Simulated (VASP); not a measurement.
# CuAu3 (Pm-3m) in VASP: single point with LDA

Aim: the single point of CuAu3 with LDA.

All numbers are computed with VASP 6.6.1; they aren't measurements. Logs are shortened: lines on timing, memory, paths and dates and some standing lists are left out, and cuts for length are marked.

## 1. The cell of the first run

Symmetry: Pm-3m, No. 221, cubic system. The conventional cell has a = 3.980 Å, b = 3.980 Å, c = 3.980 Å, α = 90.00°, β = 90.00°, γ = 90.00°. Cu (site symmetry m-3m) has 12 Au at 2.81 Å within 3.7 Å. Au (site symmetry 4/mmm) has 4 Cu at 2.81 Å and 8 Au at 2.81 Å within 3.7 Å.

## 2. Single point, LDA

Contents of INCAR:

```
SYSTEM = CuAu3
ALGO = Normal
EDIFF = 1E-6
ENCUT = 600
GGA_COMPAT = .False.
ISIF = 2
ISMEAR = -1
LASPH = .True.
LCHARG = .True.
LELF = .True.
LREAL = .False.
LVHAR = .True.
LWAVE = .False.
NBANDS = 30
NELM = 120
PREC = Accurate
SIGMA = 0.1
```

Contents of KPOINTS:

```
k-points
0
Gamma
  8 8 8
  0 0 0
```

Contents of POSCAR:

```
CuAu3
1.0
    3.9800000000      0.0000000000      0.0000000000
    0.0000000000      3.9800000000      0.0000000000
    0.0000000000      0.0000000000      3.9800000000
Cu Au
1 3
Direct
    0.0000000000      0.0000000000      0.0000000000
    0.0000000000      0.5000000000      0.5000000000
    0.5000000000      0.0000000000      0.5000000000
    0.5000000000      0.5000000000      0.0000000000
```

Potentials or basis: VASP PAW LDA potentials, release 64 (Cu, Au).

Run with:

```console
> cat potpaw_LDA.64/Cu/POTCAR potpaw_LDA.64/Au/POTCAR > POTCAR
> mpirun -np 1 vasp_std > vasp.out
```

OUTCAR:

```text
SYSTEM = CuAu3
   EDIFF = 1E-6
   ENCUT = 600
   ISIF = 2
   ISMEAR = -1
   LASPH = .True.
   LREAL = .False.
   NELM = 120
   PREC = Accurate

 ion  position               nearest neighbor table
   1  0.000  0.000  0.000-   2 2.81   3 2.81   4 2.81   2 2.81   3 2.81   2 2.81   4 2.81   2 2.81
                             3 2.81   4 2.81   3 2.81   4 2.81
   2  0.000  0.500  0.500-   1 2.81   3 2.81   4 2.81   1 2.81   4 2.81   1 2.81   3 2.81   1 2.81
                             3 2.81   4 2.81   4 2.81   3 2.81
   3  0.500  0.000  0.500-   1 2.81   2 2.81   4 2.81   1 2.81   4 2.81   2 2.81   4 2.81   4 2.81
                             1 2.81   2 2.81   1 2.81   2 2.81
   4  0.500  0.500  0.000-   1 2.81   2 2.81   3 2.81   2 2.81   3 2.81   1 2.81   3 2.81   3 2.81
                             1 2.81   2 2.81   2 2.81   1 2.81

  LATTYP: Found a simple cubic cell.
 ALAT       =     3.9800000000

  Lattice vectors:

 A1 = (   3.9800000000,   0.0000000000,   0.0000000000)
 A2 = (   0.0000000000,   3.9800000000,   0.0000000000)
 A3 = (   0.0000000000,   0.0000000000,   3.9800000000)

Analysis of symmetry for initial positions (statically):
=====================================================================
 Subroutine PRICEL returns:
 Original cell was already a primitive cell.

 Routine SETGRP: Setting up the symmetry group for a
 simple cubic supercell.

 Subroutine GETGRP returns: Found 48 space group operations
 (whereof 48 operations were pure point group operations)
 out of a pool of 48 trial point group operations.

The static configuration has the point symmetry O_h .

Analysis of symmetry for dynamics (positions and initial velocities):
=====================================================================
 Subroutine PRICEL returns:
 Original cell was already a primitive cell.

 Routine SETGRP: Setting up the symmetry group for a
 simple cubic supercell.

 Subroutine GETGRP returns: Found 48 space group operations
 (whereof 48 operations were pure point group operations)
 out of a pool of 48 trial point group operations.

The dynamic configuration has the point symmetry O_h .

 Subroutine INISYM returns: Found 48 space group operations
 (whereof 48 operations are pure point group operations),
 and found     1 'primitive' translations

----------------------------------------------------------------------------------------

                                     Primitive cell

  volume of cell :      63.0448

  direct lattice vectors                    reciprocal lattice vectors
     3.980000000  0.000000000  0.000000000     0.251256281  0.000000000  0.000000000
     0.000000000  3.980000000  0.000000000     0.000000000  0.251256281  0.000000000
     0.000000000  0.000000000  3.980000000     0.000000000  0.000000000  0.251256281

  length of vectors
     3.980000000  3.980000000  3.980000000     0.251256281  0.251256281  0.251256281

  position of ions in fractional coordinates (direct lattice)
     0.000000000  0.000000000  0.000000000
     0.000000000  0.500000000  0.500000000
     0.500000000  0.000000000  0.500000000
     0.500000000  0.500000000  0.000000000

  ion indices of the primitive-cell ions
   primitive index   ion index
                 1           1
                 2           2
                 3           3
                 4           4

----------------------------------------------------------------------------------------

 KPOINTS: k-points

Automatic generation of k-mesh.
 Grid dimensions read from file:
 generate k-points for:    8    8    8

 Generating k-lattice:

  Cartesian coordinates                     Fractional coordinates (reciprocal lattice)
     0.031407035  0.000000000  0.000000000     0.125000000  0.000000000  0.000000000
     0.000000000  0.031407035  0.000000000     0.000000000  0.125000000  0.000000000
     0.000000000  0.000000000  0.031407035     0.000000000  0.000000000  0.125000000

  Length of vectors
     0.031407035  0.031407035  0.031407035

  Shift w.r.t. Gamma in fractional coordinates (k-lattice)
     0.000000000  0.000000000  0.000000000

 Subroutine IBZKPT returns following result:
 ===========================================

 Found     35 irreducible k-points:

 Following reciprocal coordinates:
            Coordinates               Weight
  0.000000  0.000000  0.000000      1.000000
  0.125000  0.000000  0.000000      6.000000
  0.250000  0.000000  0.000000      6.000000
  0.375000  0.000000  0.000000      6.000000
  0.500000  0.000000  0.000000      3.000000
  0.125000  0.125000  0.000000     12.000000
[... 16 lines left out ...]
  0.375000  0.375000  0.125000     24.000000
  0.500000  0.375000  0.125000     24.000000
 [... further k-points ...]
   k-points           NKPTS =     35   k-points in BZ     NKDIM =     35   number of bands    NBANDS=     30
   number of dos      NEDOS =    301   number of ions     NIONS =      4
   total plane-waves  NPLWV =  32768
   dimension x,y,z NGX =    32 NGY =   32 NGZ =   32
   dimension x,y,z NGXF=    64 NGYF=   64 NGZF=   64
   ions per type =               1   3
   NGX,Y,Z   is equivalent  to a cutoff of  13.37, 13.37, 13.37 a.u.
   NGXF,Y,Z  is equivalent  to a cutoff of  26.73, 26.73, 26.73 a.u.
 SYSTEM =  CuAu3
   PREC   = accura    normal or accurate (medium, high low for compatibility)
   ISTART =      0    job   : 0-new  1-cont  2-samecut
   ICHARG =      2    charge: 1-file 2-atom 10-const
   ISPIN  =      1    spin polarized calculation?
   LNONCOLLINEAR =      F non collinear calculations
   LSORBIT =      F    spin-orbit coupling
   LASPH  =      T    aspherical Exc in radial PAW
   ENCUT  =  600.0 eV  44.10 Ry    6.64 a.u.   7.95  7.95  7.95*2*pi/ulx,y,z
   NELM   =    120;   NELMIN=  2; NELMDL= -5     # of ELM steps
   EDIFF  = 0.1E-05   stopping-criterion for ELM
   LREAL  =      F    real-space projection
   EDIFFG = 0.1E-04   stopping-criterion for IOM
   NSW    =      0    number of steps for IOM
   IBRION =     -1    ionic relax: 0-MD 1-quasi-New 2-CG
   NFREE  =      0    steps in history (QN), initial steepest desc. (CG)
   ISIF   =      2    stress and relaxation
   ISYM   =      2    0-nonsym 1-usesym 2-fastsym
   POTIM  = 0.5000    time-step for ionic-motion
   TEBEG  =    0.0;   TEEND  =   0.0 temperature during run
   PSTRESS=    0.0 pullay stress
   NELECT =      44.0000    total number of electrons
   NUPDOWN=      -1.0000    fix difference up-down
   EMIN   =  10.00;   EMAX   =-10.00  energy-range for DOS
   EFERMI =   0.00;   METHOD = LEGACY
   ISMEAR =    -1;   SIGMA  =   0.10  broadening in eV -4-tet -1-fermi 0-gaus
   EFERMI_NEDOS =   21; number of points for ismear=-14 and -15
   IALGO  =     38    algorithm
   IMIX   =      4    mixing-type and parameters
     AMIX     =   0.40;   BMIX     =  1.00
     AMIX_MAG =   1.60;   BMIX_MAG =  1.00
  volume/ion in A,a.u.               =      15.76       106.36
  Fermi-wavevector in a.u.,A,eV,Ry     =   1.452143  2.744152 28.690859  2.108719
  Thomas-Fermi vector in A             =   2.569559
   LORBIT       =      0    0 simple, 1 ext, 2 COOP (PROOUT), +10 PAW based schemes
   GGA     = CA    functional components
   LHFCALC =     F    Hartree Fock is set to
   AEXX    =    0.0000 exact exchange contribution
   IVDW    =     0    specifies the selected vdW correction
   LEPSILON=     F    determine dielectric tensor
   LRPA    =     F    only Hartree local field effects (RPA)
 non-spin polarized calculation
  energy-cutoff  :      600.00
  volume of cell :       63.04
 maximum number of plane-waves:      2176
 NGX is ok and might be reduce to    32

 number of electron      44.0000026 magnetization

 Free energy of the ion-electron system (eV)
  ---------------------------------------------------
  ext. energy  EPLUGINS =         0.00000000
  ---------------------------------------------------
  free energy    TOTEN  =       -18.11186900 eV

  energy without entropy =      -18.07150359  energy(sigma->0) =      -18.09168629

 E-fermi :   9.0494     XC(G=0): -12.9872

 val. band max:        9.0477499909   @ k =   0.3750   0.3750   0.0000
 cond. band min:       9.0727746108   @ k =   0.3750   0.3750   0.1250
 fundamental gap:      0.0250246199
 Fermi energy:         9.0493721917

 k-point     1 :       0.0000    0.0000    0.0000
  band No.  band energies     occupation
      1      -0.9564      2.00000
      2       1.4972      2.00000
      3       2.3146      2.00000
      4       2.3146      2.00000
      5       2.3146      2.00000
      6       2.4388      2.00000
[... 22 lines left out ...]
     29      18.7208      0.00000
     30      18.7208      0.00000

 k-point     2 :       0.1250    0.0000    0.0000
  band No.  band energies     occupation
      1      -0.7718      2.00000
      2       1.6085      2.00000
      3       2.3647      2.00000
      4       2.4120      2.00000
      5       2.4120      2.00000
      6       2.4686      2.00000
[... 22 lines left out ...]
     29      18.7121      0.00000
     30      18.7761      0.00000

 k-point     3 :       0.2500    0.0000    0.0000
  band No.  band energies     occupation
      1      -0.2393      2.00000
      2       1.9065      2.00000
      3       2.4996      2.00000
      4       2.5232      2.00000
      5       2.6991      2.00000
      6       2.6991      2.00000
[... 22 lines left out ...]
     29      18.5105      0.00000
     30      18.6822      0.00000

 k-point     4 :       0.3750    0.0000    0.0000
  band No.  band energies     occupation
      1       0.5442      2.00000
      2       2.2088      2.00000
      3       2.5252      2.00000
      4       2.6630      2.00000
      5       3.1499      2.00000
      6       3.1499      2.00000
[... 616 lines left out ...]
     29      19.1032      0.00000
     30      19.4557      0.00000

 k-point    23 :       0.3750    0.3750    0.1250
  band No.  band energies     occupation
      1       1.6788      2.00000
      2       2.6767      2.00000
      3       2.7002      2.00000
      4       2.9819      2.00000
      5       3.4428      2.00000
      6       3.7119      2.00000
[... 22 lines left out ...]
     29      19.0647      0.00000
     30      20.9252      0.00000

 k-point    24 :       0.5000    0.3750    0.1250
  band No.  band energies     occupation
      1       2.0986      2.00000
      2       2.3688      2.00000
      3       2.7184      2.00000
      4       2.9943      2.00000
      5       3.5866      2.00000
      6       3.8008      2.00000
[... 22 lines left out ...]
     29      19.4599      0.00000
     30      20.2073      0.00000

 [... further k-points ...]

------------------------ aborting loop because EDIFF is reached ----------------------------------------

  FORCE on cell =-STRESS in cart. coord.  units (eV):
  Direction    XX          YY          ZZ          XY          YZ          ZX
  --------------------------------------------------------------------------------------
  -------------------------------------------------------------------------------------
  Total       -1.9200041     -1.9200041     -1.9200041      0.0000000     -0.0000000      0.0000000
  in kB      -48.7936747    -48.7936747    -48.7936747      0.0000000     -0.0000000      0.0000000
  external PRESSURE =     -48.7936747 kB  Pullay stress =       0.0000000 kB

 VOLUME and BASIS-vectors are now :
 -----------------------------------------------------------------------------
  energy-cutoff  :      600.00
  volume of cell :       63.04
      direct lattice vectors                 reciprocal lattice vectors
     3.980000000  0.000000000  0.000000000     0.251256281  0.000000000  0.000000000
     0.000000000  3.980000000  0.000000000     0.000000000  0.251256281  0.000000000
     0.000000000  0.000000000  3.980000000     0.000000000  0.000000000  0.251256281

 POSITION                                       TOTAL-FORCE (eV/Angst)
 -----------------------------------------------------------------------------------
      0.00000      0.00000      0.00000         0.000000      0.000000      0.000000
      0.00000      1.99000      1.99000         0.000000      0.000000      0.000000
      1.99000      0.00000      1.99000         0.000000      0.000000      0.000000
      1.99000      1.99000      0.00000         0.000000      0.000000      0.000000
 -----------------------------------------------------------------------------------
    total drift:                                0.000000     -0.000000     -0.000000

  FREE ENERGIE OF THE ION-ELECTRON SYSTEM (eV)
  ---------------------------------------------------
  free  energy   TOTEN  =       -18.1118689987 eV

  energy  without entropy=      -18.0715035906  energy(sigma->0) =      -18.09168629
```

Run time: 71 s. Hardware: 1 thread of Intel Xeon 8481C, shared host; peak memory 0.2 GiB.

What came out:

```yaml
Free_energy: -18.1119 eV
Pressure: -4.9 GPa
Band_gap_on_the_k_mesh: zero (bands 22 and 23 overlap by 2.11 eV)
```

Caveat: the cell stands under tension; spin-orbit coupling is left out, which moves the levels of the heavy elements.

The gap in the log of VASP goes by the Fermi energy; the results here count the filled bands.